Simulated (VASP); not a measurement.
# SnO2 in VASP: further runs

Runs on SnO2. Level: PBE. Tasks: relaxation of cell and atoms, single point.

Program: VASP 6.6.1. These are calculated values, not measurements. Logs are shortened: lines on timing, memory, paths and dates and some standing lists are left out, and cuts for length are marked.

**1. The cell of the first run**

It takes space group I4_1/amd (No. 141, tetragonal). Conventional cell: a = 4.052 Å, b = 4.052 Å, c = 10.365 Å, α = 90.00°, β = 90.00°, γ = 90.00°. Within 2.8 Å of Sn (site symmetry -4m2) lie 6 O at 2.08 to 2.10 Å. Within 2.8 Å of O (site symmetry 2mm) lie 3 Sn at 2.08 to 2.10 Å and 2 O at 2.59 Å.

**2. Relaxation of cell and atoms, PBE**

Input file INCAR:

```
PREC = Accurate
ENCUT = 600
EDIFF = 1E-6
ISMEAR = 0
SIGMA = 0.02
LREAL = False
LASPH = True
NELM = 60
ALGO = Normal
ISIF = 3
LWAVE = False
LCHARG = False
GGA = PE
IBRION = 2
NSW = 100
EDIFFG = -0.01
```

Input file KPOINTS:

```
regular mesh
0
Gamma
  10 10 10
```

Input file POSCAR:

```
SnO2
1.0
   -2.0259775928      2.0259775928      5.1825220833
    2.0259775928     -2.0259775928      5.1825220833
    2.0259775928      2.0259775928     -5.1825220833
Sn O
2 4
Direct
    0.5000000000      0.5000000000      0.0000000000
    0.2500000000      0.7500000000      0.5000000000
    0.4527209021      0.9527209021      0.5000000000
    0.2972790979      0.2972790979      0.0000000000
    0.0472790979      0.5472790979      0.5000000000
    0.7027209021      0.7027209021      0.0000000000
```

Potentials or basis: VASP PAW PBE potentials, release 64 (Sn_d, O).

Started as:

```
$ cat potpaw_PBE.64/Sn_d/POTCAR potpaw_PBE.64/O/POTCAR > POTCAR
$ mpirun -np 1 vasp_std > vasp.out
```

OUTCAR:

```text
PREC = Accurate
   ENCUT = 600
   EDIFF = 1E-6
   ISMEAR = 0
   LREAL = False
   LASPH = True
   NELM = 60
   ISIF = 3
   GGA = PE
   IBRION = 2
   NSW = 100
   EDIFFG = -0.01

 ion  position               nearest neighbor table
   1  0.500  0.500  0.000-   5 2.08   3 2.08   5 2.08   3 2.08   4 2.10   6 2.10   2 3.29   2 3.29
                             2 3.29   2 3.29
   2  0.250  0.750  0.500-   4 2.08   6 2.08   4 2.08   6 2.08   5 2.10   3 2.10   1 3.29   1 3.29
                             1 3.29   1 3.29
   3  0.453  0.953  0.500-   1 2.08   1 2.08   2 2.10
   4  0.297  0.297  0.000-   2 2.08   2 2.08   1 2.10
   5  0.047  0.547  0.500-   1 2.08   1 2.08   2 2.10
   6  0.703  0.703  0.000-   2 2.08   2 2.08   1 2.10

  LATTYP: Found a body centered tetragonal cell.
 ALAT       =     4.0519551856
 C/A-ratio  =     2.5580352427

  Lattice vectors:

 A1 = (  -2.0259775928,   2.0259775928,   5.1825220833)
 A2 = (   2.0259775928,  -2.0259775928,   5.1825220833)
 A3 = (   2.0259775928,   2.0259775928,  -5.1825220833)

Analysis of symmetry for initial positions (statically):
=====================================================================
 Subroutine PRICEL returns:
 Original cell was already a primitive cell.

 Routine SETGRP: Setting up the symmetry group for a
 body centered tetragonal supercell.

 Subroutine GETGRP returns: Found 16 space group operations
 (whereof  8 operations were pure point group operations)
 out of a pool of 16 trial point group operations.

The static configuration has the point symmetry D_2d.
 The point group associated with its full space group is D_4h.

Analysis of symmetry for dynamics (positions and initial velocities):
=====================================================================
 Subroutine PRICEL returns:
 Original cell was already a primitive cell.

 Routine SETGRP: Setting up the symmetry group for a
 body centered tetragonal supercell.

 Subroutine GETGRP returns: Found 16 space group operations
 (whereof  8 operations were pure point group operations)
 out of a pool of 16 trial point group operations.

The dynamic configuration has the point symmetry D_2d.
 The point group associated with its full space group is D_4h.

 Subroutine INISYM returns: Found 16 space group operations
 (whereof  8 operations are pure point group operations),
 and found     1 'primitive' translations

----------------------------------------------------------------------------------------

                                     Primitive cell

  volume of cell :      85.0884

  direct lattice vectors                    reciprocal lattice vectors
    -2.025977593  2.025977593  5.182522083     0.000000000  0.246794437  0.096478122
     2.025977593 -2.025977593  5.182522083     0.246794437  0.000000000  0.096478122
     2.025977593  2.025977593 -5.182522083     0.246794437  0.246794437  0.000000000

  length of vectors
     5.921799182  5.921799182  5.921799182     0.264982117  0.264982117  0.349020040

  position of ions in fractional coordinates (direct lattice)
     0.500000000  0.500000000  0.000000000
     0.250000000  0.750000000  0.500000000
     0.452720902  0.952720902  0.500000000
     0.297279098  0.297279098  0.000000000
     0.047279098  0.547279098  0.500000000
     0.702720902  0.702720902  0.000000000

  ion indices of the primitive-cell ions
   primitive index   ion index
                 1           1
                 2           2
                 3           3
                 4           4
                 5           5
                 6           6

----------------------------------------------------------------------------------------

 KPOINTS: regular mesh

Automatic generation of k-mesh.
 Grid dimensions read from file:
 generate k-points for:   10   10   10

 Generating k-lattice:

  Cartesian coordinates                     Fractional coordinates (reciprocal lattice)
     0.000000000  0.024679444  0.009647812     0.100000000  0.000000000  0.000000000
[... 47 lines left out ...]
      direct lattice vectors                 reciprocal lattice vectors
    -2.025977593  2.025977593  5.182522083     0.000000000  0.246794437  0.096478122
     2.025977593 -2.025977593  5.182522083     0.246794437  0.000000000  0.096478122
     2.025977593  2.025977593 -5.182522083     0.246794437  0.246794437  0.000000000
[... 201 lines left out ...]
 POSITION                                       TOTAL-FORCE (eV/Angst)
 -----------------------------------------------------------------------------------
      0.00000      0.00000      5.18184         0.000000      0.000000     -0.000000
      2.02810      0.00000      2.59092         0.000000      0.000000     -0.000000
      2.02810      0.00000      4.68981         0.000000     -0.000000      0.004248
      0.00000      0.00000      3.08295        -0.000000      0.000000     -0.004248
      2.02810      0.00000      0.49203         0.000000     -0.000000     -0.004248
      2.02810      2.02810      2.09889        -0.000000      0.000000      0.004248
 -----------------------------------------------------------------------------------
    total drift:                               -0.000000      0.000000      0.000000

  FREE ENERGIE OF THE ION-ELECTRON SYSTEM (eV)
  ---------------------------------------------------
  free  energy   TOTEN  =       -36.9789823030 eV

  energy  without entropy=      -36.9789823030  energy(sigma->0) =      -36.97898230

--------------------------------------- Ionic step        7  -------------------------------------------

 number of electron      52.0000000 magnetization

 Free energy of the ion-electron system (eV)
  ---------------------------------------------------
  ext. energy  EPLUGINS =         0.00000000
  ---------------------------------------------------
  free energy    TOTEN  =       -36.97898997 eV

  energy without entropy =      -36.97898997  energy(sigma->0) =      -36.97898997

 E-fermi :   3.8287     XC(G=0): -10.0910

 val. band max:        3.6568673819   @ k =  -0.4000   0.4000   0.0000
 cond. band min:       4.9411298342   @ k =   0.0000   0.0000   0.0000
 fundamental gap:      1.2842624523
 Fermi energy:         3.8286638382

 k-point     1 :       0.0000    0.0000    0.0000
  band No.  band energies     occupation
      1     -16.7256      2.00000
      2     -16.6967      2.00000
      3     -16.5853      2.00000
      4     -16.1066      2.00000
      5     -16.0251      2.00000
      6     -16.0251      2.00000
[... 805 lines left out ...]
     30      11.9601      0.00000
     31      12.4780      0.00000

 [... further k-points ...]

------------------------ aborting loop because EDIFF is reached ----------------------------------------

  FORCE on cell =-STRESS in cart. coord.  units (eV):
  Direction    XX          YY          ZZ          XY          YZ          ZX
  --------------------------------------------------------------------------------------
  -------------------------------------------------------------------------------------
  Total       -0.0258325     -0.0258325      0.0331742      0.0000000      0.0000000      0.0000000
  in kB       -0.4854130     -0.4854130      0.6233698      0.0000000      0.0000000      0.0000000
  external PRESSURE =      -0.1158188 kB  Pullay stress =       0.0000000 kB

 VOLUME and BASIS-vectors are now :
 -----------------------------------------------------------------------------
  energy-cutoff  :      600.00
  volume of cell :       85.26
      direct lattice vectors                 reciprocal lattice vectors
    -2.028078368  2.028078368  5.182463268     0.000000000  0.246538796  0.096479217
     2.028078368 -2.028078368  5.182463268     0.246538796  0.000000000  0.096479217
     2.028078368  2.028078368 -5.182463268     0.246538796  0.246538796  0.000000000

 POSITION                                       TOTAL-FORCE (eV/Angst)
 -----------------------------------------------------------------------------------
      0.00000      0.00000      5.18246         0.000000      0.000000     -0.000000
      2.02808     -0.00000      2.59123         0.000000      0.000000     -0.000000
      2.02808     -0.00000      4.69070        -0.000000      0.000000     -0.002191
      0.00000      0.00000      3.08299         0.000000     -0.000000      0.002191
      2.02808      0.00000      0.49176        -0.000000      0.000000      0.002191
      0.00000      0.00000      7.28193         0.000000     -0.000000     -0.002191
 -----------------------------------------------------------------------------------
    total drift:                                0.000000      0.000000     -0.000000

  FREE ENERGIE OF THE ION-ELECTRON SYSTEM (eV)
  ---------------------------------------------------
  free  energy   TOTEN  =       -36.9789899743 eV

  energy  without entropy=      -36.9789899743  energy(sigma->0) =      -36.97898997

 reached required accuracy - stopping structural energy minimisation
```

Run time: 10 min. Hardware: 1 thread of Intel Xeon 6975P-C (Granite Rapids), shared host; peak memory 0.5 GiB.

What came out:

- Free energy: -36.9790 eV
- Relaxed volume: 14.21 Å³/atom
- Relaxed cell: a = 5.923 Å, b = 5.923 Å, c = 5.923 Å, α = 139.95°, β = 139.95°, γ = 57.92°
- Space group after relaxing (to 0.1 Å): I4_1/amd (No. 141)
- Energy gained by relaxing: 0.0 meV/atom
- Ionic steps: 7
- Pressure after relaxing: 0.0 GPa
- Band gap on the k mesh: 1.28 eV (least direct gap 1.62 eV)

Forces in eV/Å, atoms in the order of the input:
```
Sn   0.000  0.000  0.000
Sn   0.000  0.000  0.000
O    0.000  0.000 -0.002
O    0.000  0.000  0.002
O    0.000  0.000  0.002
O    0.000  0.000 -0.002
```

Stress tensor (GPa, compression positive):
```
-0.05  0.00  0.00
 0.00 -0.05  0.00
 0.00  0.00  0.06
```

The path:
```tsv
step	energy change (eV)	largest force (eV/Å)	pressure (GPa)	volume (Å³)
1	0.0000	0.0258	0.23	85.09
2	-0.0002	0.0155	-0.16	85.34
3	-0.0002	0.0181	-0.04	85.28
4	-0.0002	0.0181	-0.10	85.29
5	-0.0002	0.0171	-0.09	85.28
6	-0.0002	0.0042	0.04	85.26
7	-0.0002	0.0022	-0.01	85.26
```

Final structure:
```
Sn O
1.0
    -2.02808    2.02808    5.18246
     2.02808   -2.02808    5.18246
     2.02808    2.02808   -5.18246
Sn O
2 4
Direct
  0.50000 0.50000 0.00000
  0.25000 0.75000 0.50000
  0.45256 0.95256 0.50000
  0.29744 0.29744 0.00000
  0.04744 0.54744 0.50000
  0.70256 0.70256 0.00000
```

Levels at points of the mesh, in eV from the valence-band top:
| k point | band 22 | band 23 | band 24 | band 25 | band 26 | band 27 | band 28 | band 29 | band 30 | band 31 |
| --- | --- | --- | --- | --- | --- | --- | --- | --- | --- | --- |
| (0.00, 0.00, 0.00) | -1.06 | -0.63 | -0.63 | -0.34 | -0.34 | 1.28 | 5.23 | 9.28 | 9.58 | 9.74 |
| (0.50, 0.00, 0.00) | -1.07 | -0.72 | -0.71 | -0.52 | -0.39 | 4.56 | 5.86 | 7.73 | 8.37 | 9.88 |
| (0.50, 0.50, 0.00) | -0.91 | -0.80 | -0.80 | -0.05 | -0.05 | 6.87 | 6.87 | 7.47 | 7.47 | 8.38 |
| (0.50, 0.50, 0.50) | -2.60 | -0.97 | -0.97 | -0.25 | -0.25 | 3.92 | 3.92 | 7.62 | 7.62 | 11.65 |

Caveat: spin-orbit coupling is left out, which moves the levels of the heavy elements. A k mesh can miss the band edges.

**3. Single point, PBE**

Input file INCAR:

```
SYSTEM = SnO2
PREC = Accurate
ENCUT = 520
EDIFF = 1E-6
ISMEAR = 0
SIGMA = 0.1
LREAL = .False.
LASPH = .True.
NELM = 60
ALGO = Normal
ISIF = 2
LWAVE = .False.
LCHARG = .True.
GGA = PE
LELF = .True.
LVHAR = .True.
NBANDS = 35
```

Input file KPOINTS:

```
regular mesh
0
Gamma
  4 4 4
  0 0 0
```

Input file POSCAR:

```
SnO2
1.0
    2.8579776734     -2.8697041781     -0.1228917214
    2.8579776734      2.8697041781     -0.1228917214
   -2.6281910027      0.0000000000      5.3003170690
Sn O
2 4
Direct
    0.3746893356      0.6253106644      0.2500000000
    0.6253106644      0.3746893356      0.7500000000
    0.8272267037      0.5777878931      0.1548204755
    0.1727732963      0.4222121069      0.8451795245
    0.4222121069      0.1727732963      0.3451795245
    0.5777878931      0.8272267037      0.6548204755
```

Potentials or basis: VASP PAW PBE potentials, release 64 (Sn_d, O).

Started as:

```
$ cat potpaw_PBE.64/Sn_d/POTCAR potpaw_PBE.64/O/POTCAR > POTCAR
$ mpirun -np 1 vasp_std > vasp.out
```

It took 1.8 min on 1 thread of Oxide Virtual Turin-like, shared host; peak memory 0.18 GiB.

Results (log left out):

```yaml
Free_energy: -36.9678 eV
Pressure: 0.5 GPa
Largest_force: 0.020 eV/Å
Band_gap_on_the_k_mesh: 1.31 eV (least direct gap 1.63 eV)
```

Forces on the atoms (eV/Å):
```
Sn   0.000  0.000  0.000
Sn   0.000  0.000  0.000
O    0.002 -0.001  0.020
O   -0.002  0.001 -0.020
O   -0.002 -0.001 -0.020
O    0.002  0.001  0.020
```

Stress tensor (GPa, compression positive):
```
 0.57  0.00 -0.04
 0.00  0.35  0.00
-0.04  0.00  0.61
```

Levels at points of the mesh, in eV from the valence-band top:
```csv
k point,band 24,band 25,band 26,band 27,band 28,band 29
"(0.00, 0.00, 0.00)",-0.62,-0.34,-0.32,1.31,5.27,9.29
"(0.50, 0.00, 0.00)",-0.70,-0.52,-0.38,4.59,5.89,7.75
"(0.50, 0.50, 0.00)",-0.79,-0.05,-0.05,6.90,6.90,7.49
"(0.00, 0.00, 0.50)",-0.97,-0.24,-0.24,3.95,3.95,7.63
"(0.50, 0.00, 0.50)",-0.70,-0.51,-0.38,4.59,5.90,7.75
"(0.50, 0.50, 0.50)",-0.79,-0.04,-0.04,6.90,6.90,7.50
```

Caveat: spin-orbit coupling is left out, which moves the levels of the heavy elements. A k mesh can miss the band edges.

**4. Single point, PBE**

Input file INCAR:

```
  ALGO = Normal
  EDIFF = 1E-6
  ENCUT = 520
  GGA = PE
  ISIF = 2
  ISMEAR = 0
  LASPH = T
  LCHARG = F
  LREAL = F
  LWAVE = F
  NBANDS = 64
  NELM = 80
  PREC = Accurate
  SIGMA = 0.1
```

Input file KPOINTS:

```
k-points
0
Gamma
  4 2 4
```

Input file POSCAR:

```
SnO2
1.0
   -4.0523452314      4.0523452314      0.0000000000
    4.0523452314      4.0523452314      0.0000000000
    2.0261726157     -2.0261726157     -5.1817904595
Sn O
4 8
Direct
    1.0000000000      0.5000000000      0.0000000000
    0.5000000000      0.0000000000      0.0000000000
    0.5000000000      0.2500000000      0.5000000000
    0.0000000000      0.7500000000      0.5000000000
    0.2976047062      0.2500000000      0.0952094125
    0.7976047062      0.7500000000      0.0952094125
    0.2023952938      0.5000000000      0.4047905875
    0.7023952938      1.0000000000      0.4047905875
    0.7023952938      0.2500000000      0.9047905875
    0.2023952938      0.7500000000      0.9047905875
    0.2976047062      0.0000000000      0.5952094125
    0.7976047062      0.5000000000      0.5952094125
```

Started as:

```
$ cat potpaw_PBE.64/Sn_d/POTCAR potpaw_PBE.64/O/POTCAR > POTCAR
$ mpirun -np 1 vasp_std > vasp.out
```

Run time: 4.1 min. Hardware: 1 thread of Oxide Virtual Turin-like, shared host; peak memory 0.34 GiB.

The run converged. Its results:

| Property | Result |
| --- | --- |
| Free energy | -73.9258 eV |
| Pressure | 0.5 GPa |
| Largest force | 0.019 eV/Å |
| Band gap on the k mesh | 1.31 eV |

Forces in eV/Å, atoms in the order of the input:
```
Sn   0.000  0.000  0.000
Sn   0.000  0.000  0.000
Sn   0.000  0.000  0.000
Sn   0.000  0.000  0.000
O    0.000  0.000  0.019
O    0.000  0.000  0.019
O    0.000  0.000 -0.019
O    0.000  0.000 -0.019
O    0.000  0.000 -0.019
O    0.000  0.000 -0.019
O    0.000  0.000  0.019
O    0.000  0.000  0.019
```

Stress tensor (GPa, compression positive):
```
0.45 0.04 0.00
0.04 0.45 0.00
0.00 0.00 0.59
```

Levels at points of the mesh, in eV from the valence-band top:
| k point | band 50 | band 51 | band 52 | band 53 | band 54 | band 55 |
| --- | --- | --- | --- | --- | --- | --- |
| (0.00, 0.00, 0.00) | -0.33 | -0.05 | -0.05 | 1.31 | 5.27 | 6.90 |
| (0.50, 0.00, 0.00) | -0.45 | -0.15 | -0.15 | 4.24 | 4.24 | 5.52 |
| (0.00, 0.50, 0.00) | -0.51 | -0.10 | -0.10 | 3.97 | 3.97 | 5.77 |
| (0.50, 0.50, 0.00) | -0.51 | -0.38 | -0.38 | 4.59 | 4.59 | 5.90 |
| (0.00, 0.00, 0.50) | -0.24 | -0.05 | -0.05 | 3.96 | 3.96 | 6.90 |
| (0.00, 0.50, 0.50) | -0.26 | -0.26 | -0.26 | 4.94 | 4.94 | 4.94 |

Caveat: the k points lie up to 0.55 Å⁻¹ apart; spin-orbit coupling is left out, which moves the levels of the heavy elements. A k mesh can miss the band edges.

**5. Single point, PBE**

Input file INCAR:

```
SYSTEM = SnO2
ALGO = Normal ; EDIFF = 1E-6
ENCUT = 520 ; GGA = PE
ISIF = 2 ; ISMEAR = 0
LASPH = .True. ; LCHARG = .False.
LREAL = .False. ; LWAVE = .False.
NBANDS = 64 ; NELM = 100
PREC = Accurate ; SIGMA = 0.1
```

Input file KPOINTS:

```
k-points
0
Gamma
  4 2 4
  0 0 0
```

Input file POSCAR:

```
SnO2
1.0
   -4.0511406685      4.0514315408     -0.0007262461
    4.0546021276      4.0548239663     -0.0001514703
    2.0252149917     -2.0251553139     -5.1792669314
Sn O
4 8
Direct
    1.0000198597      0.4999420521      0.0000194927
    0.4999681709     -0.0000538054     -0.0000400105
    0.5000320374      0.2500578639      0.5000214313
   -0.0000225870      0.7500569214      0.4999994858
    0.2976939276      0.2500431500      0.0952334349
    0.7974979405      0.7498516647      0.0952047675
    0.2024742920      0.5001079965      0.4048164914
    0.7023441544      0.9999987275      0.4047521216
    0.7025087374      0.2498578571      0.9047994426
    0.2023324601      0.7500338321      0.9047762674
    0.2975052548      0.0001118152      0.5951763370
    0.7976457521      0.4999919246      0.5952407385
```

Started as:

```
$ cat potpaw_PBE.64/Sn_d/POTCAR potpaw_PBE.64/O/POTCAR > POTCAR
$ mpirun -np 1 vasp_std > vasp.out
```

Run time: 6.4 min. Hardware: 1 thread of Oxide Virtual Turin-like, shared host; peak memory 0.36 GiB.

Results (log left out):

```yaml
Free_energy: -73.9256 eV
Pressure: 0.5 GPa
Largest_force: 0.026 eV/Å
Band_gap_on_the_k_mesh: 1.32 eV
```

Forces in eV/Å, atoms in the order of the input:
```
Sn   0.000  0.000  0.000
Sn   0.000  0.000 -0.001
Sn  -0.001  0.000  0.001
Sn   0.000  0.000  0.000
O    0.001 -0.001  0.026
O    0.001  0.001  0.026
O   -0.001  0.000 -0.026
O    0.000  0.000 -0.026
O    0.000 -0.001 -0.026
O    0.000 -0.001 -0.026
O   -0.001  0.001  0.026
O    0.000  0.001  0.026
```

Stress tensor (GPa, compression positive):
```
0.44 0.01 0.00
0.01 0.43 0.01
0.00 0.01 0.70
```

Levels at points of the mesh, in eV from the valence-band top:
| k point | band 50 | band 51 | band 52 | band 53 | band 54 | band 55 |
| --- | --- | --- | --- | --- | --- | --- |
| (0.00, 0.00, 0.00) | -0.33 | -0.05 | -0.05 | 1.32 | 5.28 | 6.90 |
| (0.50, 0.00, 0.00) | -0.46 | -0.15 | -0.15 | 4.25 | 4.25 | 5.52 |
| (0.00, 0.50, 0.00) | -0.51 | -0.10 | -0.10 | 3.97 | 3.97 | 5.77 |
| (0.50, 0.50, 0.00) | -0.51 | -0.38 | -0.38 | 4.59 | 4.59 | 5.90 |
| (0.00, 0.00, 0.50) | -0.24 | -0.05 | -0.05 | 3.96 | 3.96 | 6.90 |
| (0.50, 0.00, 0.50) | -0.46 | -0.15 | -0.15 | 4.25 | 4.25 | 5.52 |
| (0.00, 0.50, 0.50) | -0.26 | -0.26 | -0.26 | 4.94 | 4.94 | 4.94 |
| (0.50, 0.50, 0.50) | -0.51 | -0.38 | -0.38 | 4.59 | 4.59 | 5.90 |

Caveat: the k points lie up to 0.55 Å⁻¹ apart; spin-orbit coupling is left out, which moves the levels of the heavy elements. A k mesh can miss the band edges.

**6. Overview**

| task | cell | k mesh | cutoff (eV) | smearing | gap on the mesh (eV) | pressure (GPa) | largest force (eV/Å) |
| --- | --- | --- | --- | --- | --- | --- | --- |
| relaxation of cell and atoms | relaxed from a = 5.922 Å, angles 140.0, 140.0, 57.9°, 6 atoms, atomic positions A | 10 × 10 × 10 | 600 | gaussian 0.02 eV | 1.28 | 0.0 | - |
| single point | a = 4.052, b = 4.052, c = 5.916 Å, angles 109.9, 109.9, 90.2°, 6 atoms, atomic positions B | 4 × 4 × 4 | 520 | gaussian 0.1 eV | 1.31 | 0.5 | 0.02 |
| single point | a = 5.731, b = 5.731, c = 5.921 Å, angles 90.0, 118.9, 90.0°, 12 atoms, atomic positions C | 4 × 2 × 4 | 520 | gaussian 0.1 eV | 1.31 | 0.5 | 0.02 |
| single point | a = 5.729, b = 5.734, c = 5.918 Å, angles 90.0, 118.9, 90.0°, 12 atoms, atomic positions D | 4 × 2 × 4 | 520 | gaussian 0.1 eV | 1.32 | 0.5 | 0.03 |

Alike in all rows: level PBE; potentials or basis VASP PAW PBE potentials, release 64 (Sn_d, O); no spin polarisation.

Caveats: some runs use coarse meshes; spin-orbit coupling is left out, which moves the levels of the heavy elements.

Total energies depend on the potentials used, so only differences within one code and one set of settings carry meaning.
